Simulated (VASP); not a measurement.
**Lu4Ge4Ru3 (a cell with a defect): single point with PBE**

Lu4Ge4Ru3 (a cell with a defect):

```xyz
11
Lattice="6.9366 -0.0261 0.0356 -0.0162 4.2494 0.0180 0.0379 0.0308 7.3473" Properties=species:S:1:pos:R:3 pbc="T T T"
Ru    1.0734    1.1354    4.2651
Ru    2.3635    3.3782    0.4953
Ru    4.4627    1.2154    6.9566
Ge    5.4591    0.9472    4.2293
Ge    4.9874    2.8797    0.8453
Ge    1.9091    0.8816    6.4511
Ge    1.7384    3.4202    2.9206
Lu    3.1174    1.1950    2.1113
Lu    6.7737    3.2867    5.8393
Lu    0.3630    1.1922    1.3173
Lu    3.1800    3.1542    5.3958
```

```yaml
Program: VASP 6.6.1
Task: single point
Functional: PBE
Potentials_or_basis: VASP PAW PBE potentials, release 64 (Ru_pv, Ge_d, Lu)
Cutoff: 520 eV
k_mesh: 2 × 4 × 2
Occupations: fermi-dirac, width 0.05 eV
Spin: no spin polarisation
```

```json
{
  "Pressure": "9.3 GPa",
  "Largest force": "4.711 eV/Å",
  "Band gap on the k mesh": "zero (bands 99 and 100 overlap by 0.89 eV)"
}
```

Forces on the atoms (eV/Å):
```
Ru  -0.544  0.485 -1.692
Ru  -0.292 -2.354  2.031
Ru  -0.016 -3.730 -2.395
Ge  -0.460  0.625  0.173
Ge   0.694  4.497  1.219
Ge   0.101  3.485  0.003
Ge  -1.993 -1.827  1.554
Lu   3.373  0.503  1.092
Lu  -0.300 -0.922  0.181
Lu  -3.009  0.057  0.640
Lu   2.446 -0.818 -2.806
```

Stress tensor (GPa, compression positive):
```
 6.58  0.54  0.17
 0.54 10.81  0.27
 0.17  0.27 10.44
```

Levels at points of the mesh, in eV from the Fermi level:
| k point | band 95 | band 96 | band 97 | band 98 | band 99 | band 100 | band 101 | band 102 |
| --- | --- | --- | --- | --- | --- | --- | --- | --- |
| (0.00, 0.00, 0.00) | -0.99 | -0.62 | -0.37 | 0.02 | 0.36 | 0.54 | 0.73 | 0.97 |
| (0.50, 0.00, 0.00) | -0.90 | -0.57 | -0.14 | -0.10 | 0.40 | 0.68 | 1.09 | 1.30 |
| (0.00, 0.50, 0.00) | -1.17 | -0.93 | -0.82 | -0.77 | -0.59 | -0.48 | -0.19 | -0.12 |
| (0.50, 0.50, 0.00) | -1.15 | -1.11 | -0.68 | -0.60 | -0.53 | -0.27 | -0.04 | 0.21 |
| (0.00, 0.00, 0.50) | -1.01 | -0.55 | -0.25 | -0.13 | 0.25 | 0.47 | 0.73 | 0.93 |
| (0.50, 0.00, 0.50) | -0.77 | -0.52 | -0.36 | -0.23 | 0.05 | 0.40 | 0.83 | 1.03 |
| (0.00, 0.50, 0.50) | -1.12 | -0.94 | -0.86 | -0.74 | -0.60 | -0.32 | -0.17 | 0.37 |
| (0.50, 0.50, 0.50) | -1.18 | -1.05 | -0.58 | -0.29 | 0.03 | 0.18 | 0.19 | 0.34 |

Run time: 4.6 min on 1 thread of Intel(R) Xeon(R) 6975P-C (Granite Rapids), on a shared host, peak memory 0.43 GiB.

Caveat: the k points lie up to 0.45 Å⁻¹ apart, too coarse for converged energies and pressures of a metal; spin-orbit coupling is left out, which moves the levels of the heavy elements.
